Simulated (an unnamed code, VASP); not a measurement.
## Two plane-wave programs on SiGe

```
Si Ge
1.0
     3.92278    0.00000    0.00000
    -1.96139    3.39723    0.00000
     0.00000    0.00000   32.40880
Si Ge
2 2
Direct
  0.66667 0.33333 0.23165
  0.00000 0.00000 0.33279
  0.33333 0.66667 0.25363
  0.33333 0.66667 0.35445
```

Alike in both runs: functional PBE; dispersion D3(BJ); k mesh 6 × 6 × 1; occupations gaussian, width 0.1 eV; no spin polarisation.

The unnamed code relaxed the structure, and its values are those at the end. VASP's run is a single point on that final structure, the one shown.

|  | VASP | unnamed code |
| --- | --- | --- |
| version | VASP 6.6.1 | unnamed code |
| potentials or method | VASP PAW PBE potentials, release 64 (Si, Ge_d) | scalar-relativistic, plane waves, PAW |
| plane-wave cutoff (eV) | 410 | 420 |
| valence electrons in the cell | 36 | 36 |

VASP gave:

```
gap on the k mesh at the Fermi level (eV) : 0.18
least direct gap on the mesh (eV)         : 0.18
rms of the force components (eV/Å)        : 0.007
```

Task: What did the unnamed code give for the same quantities?

Result: gap on the k mesh at the Fermi level (eV): 0.18; least direct gap on the mesh (eV): 0.18; rms of the force components (eV/Å): 0.011.

The unnamed code's warnings: slab cell height set, structure snapped to symmetry.

Cost of the runs:

- unnamed code: 149 s of wall time on 1 thread of an Intel Xeon at 2.5 GHz (Skylake/Cascade Lake), started by `dft run input.yaml --threads 1 --pin off --max-ram 2560MiB --backend cpu --events-out ev --progress --plain --runs-dir out`.

Each run was timed once on a shared host, so it is rough. The unnamed code's time covers its whole relaxation, of 6 steps. The unnamed code was a development build.
